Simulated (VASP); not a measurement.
Runs of VASP 6.6.1 on Si3Ge. Symmetry: P-4m2, No. 115, tetragonal system. The conventional cell has a = 3.888 Å, b = 3.888 Å, c = 5.484 Å, α = 90.00°, β = 90.00°, γ = 90.00°. Within 3.1 Å of Si (site symmetry 2mm) lie 2 Si at 2.36 Å and 2 Ge at 2.39 Å. Within 3.1 Å of Si (site symmetry -4m2) lie 4 Si at 2.36 Å. Within 3.2 Å of Ge (site symmetry -4m2) lie 4 Si at 2.39 Å. 

| level | k mesh | cutoff (eV) | gap on the mesh (eV) | pressure (GPa) | largest force (eV/Å) |
| --- | --- | --- | --- | --- | --- |
| PBE | 4 × 4 × 2 | 500 | 0.38 | (b) | 0.11 |
| r2SCAN | 4 × 4 × 2 | 550 | 0.57 | 0.1 | 0.04 |
| PBE | 4 × 4 × 4 | 500 | 0.38 | 1.8 | 0.10 |
| PBE | 2 × 2 × 2 | 500 | 0.36 | (a) | 0.23 |

Alike in all rows: task single point; potentials or basis VASP PAW PBE potentials, release 64 (Si, Ge_d); no spin polarisation; cell as given; smearing gaussian 0.01 eV.

Task: Fill in the values left out.

Result: (a) 4.3; (b) 1.9.

Caveats: some runs use coarse meshes; the PAW data sets were made with another functional, which shifts forces and pressure a little (at least some runs).

A k mesh can miss the band edges, and the runs leave out spin-orbit coupling on Ge.

Wall-clock times with 4 atoms in the input: PBE single point (3 runs), 8.6 to 36 s each; r2SCAN single point, 74 s. They ran on one MPI rank of Intel Xeon (Emerald Rapids) or Intel Xeon 8481C. Launch command: `mpirun -np 1 vasp_std > vasp.out`. This isn't a like-for-like benchmark. The hosts were shared, so the times are rough.
